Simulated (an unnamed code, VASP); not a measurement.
# Ge: VASP beside the unnamed code

INCAR

```
PREC = Accurate
ENCUT = 520
EDIFF = 1E-7
ISMEAR = 0
SIGMA = 0.15
LREAL = F
LASPH = T
NELM = 100
ALGO = Normal
ISIF = 2
LWAVE = F
LCHARG = T
GGA = PS
LELF = T
LVHAR = T
NBANDS = 21
```

File KPOINTS:

```
Automatic mesh
0
Gamma
  20 20 20
```

Contents of POSCAR:

```
Ge
1.0
   -2.6388519620      2.6388519620      1.3974126432
    2.6388519620     -2.6388519620      1.3974126432
    2.5101274760      2.5101274760     -1.3974126432
Ge
2
Direct
    0.2500000000      0.7500000000      0.5000000000
    0.5000000000      0.5000000000      0.0000000000
```

Input for the unnamed code:

```yaml
crystal:
  lattice:
    - [-2.638851962, 2.638851962, 1.3974126432]
    - [2.638851962, -2.638851962, 1.3974126432]
    - [2.510127476, 2.510127476, -1.3974126432]
  atoms:
    - { symbol: Ge, position: [0.25, 0.75, 0.5] }
    - { symbol: Ge, position: [0.5, 0.5, 0.0] }
basis:
  ecutwfc: 420
kpoints:
  mp_grid: { grid: [20, 20, 20] }
hamiltonian:
  xc: pbesol
scf:
  occupations: { method: gaussian, width: 0.15 }
output:
  forces: true
  stress: true
  eigenvalues: true
```

Change from the starting cell: strain -0.0500 x Voigt [0, 0, 0, 0, 0, 1], atoms carried along.

Alike in both runs: task single point; functional PBEsol; k mesh 20 × 20 × 20; occupations gaussian, width 0.15 eV; no spin polarisation.

|  | VASP | unnamed code |
| --- | --- | --- |
| version | VASP 6.6.1 | unnamed code |
| potentials or method | VASP PAW PBE potentials, release 64 (Ge_d) | scalar-relativistic, plane waves, PAW |
| plane-wave cutoff (eV) | 520 | 420 |
| valence electrons in the cell | 28 | 28 |

VASP gave:

| Property | Result |
| --- | --- |
| gap on the k mesh at the Fermi level (eV) | none |
| pressure (GPa) | -0.7 |
| traceless stress, the component that is largest in VASP (GPa) | 2.53 |

Question: Estimate the unnamed code's values.

Answer: gap on the k mesh at the Fermi level (eV): none; pressure (GPa): -0.6; traceless stress, the component that is largest in VASP (GPa): 2.52.

VASP's potentials were made for PBE, not for PBEsol. A gap of «none» marks a metal or a gap that the smearing closes.

How long it took:

|  | VASP | unnamed code |
| --- | --- | --- |
| wall time | not given | 82 s |
| run on | 1 core | 1 thread |
| processor | AMD EPYC 7R43 (Zen 3) | Intel Xeon at 2.5 GHz (Skylake/Cascade Lake) |
| launch command | `mpirun -np 1 vasp_std > vasp.out` | `dft run input.yaml --threads 1 --pin off --max-ram 2560MiB --backend cpu --events-out ev --progress --plain --runs-dir out` |

Each time is that of a single run on a shared host, so it is rough. A run may also have computed things that aren't shown. The unnamed code was a development build. These times show the scale of the cost.
